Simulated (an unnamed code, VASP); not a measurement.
**ZnCu: VASP beside the unnamed code**

INCAR

```
SYSTEM = ZnCu
ALGO = Fast
EDIFF = 1E-7
ENCUT = 520
GGA = PE
ISIF = 2
ISMEAR = 0
LASPH = .TRUE.
LCHARG = .FALSE.
LREAL = .FALSE.
LWAVE = .FALSE.
NBANDS = 18
NELM = 80
PREC = Accurate
SIGMA = 0.15
```

Contents of KPOINTS:

```
k-points
0
G
  16 16 16
  0 0 0
```

The input POSCAR:

```
ZnCu
1.0
    2.8713750000      0.0000000000      0.0000000000
    0.0000000000      2.8713750000      0.0000000000
    0.0000000000      0.0000000000      2.7977500000
Zn Cu
1 1
Direct
    0.5000000000      0.5000000000      0.5000000000
    0.0000000000      0.0000000000      0.0000000000
```

Input for the unnamed code:

```yaml
crystal:
  lattice:
    - [2.871375, 0.0, 0.0]
    - [0.0, 2.871375, 0.0]
    - [0.0, 0.0, 2.79775]
  atoms:
    - { symbol: Zn, position: [0.5, 0.5, 0.5] }
    - { symbol: Cu, position: [0.0, 0.0, 0.0] }
basis:
  ecutwfc: 420
kpoints:
  mp_grid: { grid: [16, 16, 16] }
hamiltonian:
  xc: pbe
scf:
  occupations: { method: gaussian, width: 0.15 }
output:
  forces: true
  stress: true
  eigenvalues: true
  write_density: true
  write_potential: true
  elf: true
  volumetric_format: npy
```

Change from the starting cell: strain -0.025 along x and y, -0.050 along z, atoms carried along.

Alike in both runs: task single point; functional PBE; k mesh 16 × 16 × 16; occupations gaussian, width 0.15 eV; no spin polarisation.

|  | VASP | unnamed code |
| --- | --- | --- |
| version | VASP 6.6.1 | unnamed code |
| potentials or method | VASP PAW PBE potentials, release 64 (Zn, Cu) | scalar-relativistic, plane waves, PAW |
| plane-wave cutoff (eV) | 520 | 420 |
| valence electrons in the cell | 23 | 31 |

|  | VASP | unnamed code | unnamed code less VASP |
| --- | --- | --- | --- |
| gap on the k mesh at the Fermi level (eV) | none | none | - |
| pressure (GPa) | 19.8 | 18.8 | -0.95 |
| traceless stress, the component that is largest in VASP (GPa) | 0.12 | 0.10 | -0.014 |

A gap of «none» marks a metal or a gap that the smearing closes. VASP's potentials hold 23 valence electrons a cell and the unnamed code's 31, so a difference there can come from the potentials and not from the codes.

Cost of the runs:

|  | VASP | unnamed code |
| --- | --- | --- |
| wall time | not given | 15 s |
| run on | 1 core | 1 thread |
| processor | AMD EPYC 7571 | Arm Neoverse V1 |
| launch command | `mpirun -np 1 vasp_std > vasp.out` | `dft run input.yaml --threads 1 --pin off --max-ram 2560MiB --backend cpu --events-out ev --progress --plain --runs-dir out` |

Each time is that of a single run on a shared host, so it is rough. A time includes anything else that the run computed. The unnamed code was a development build.
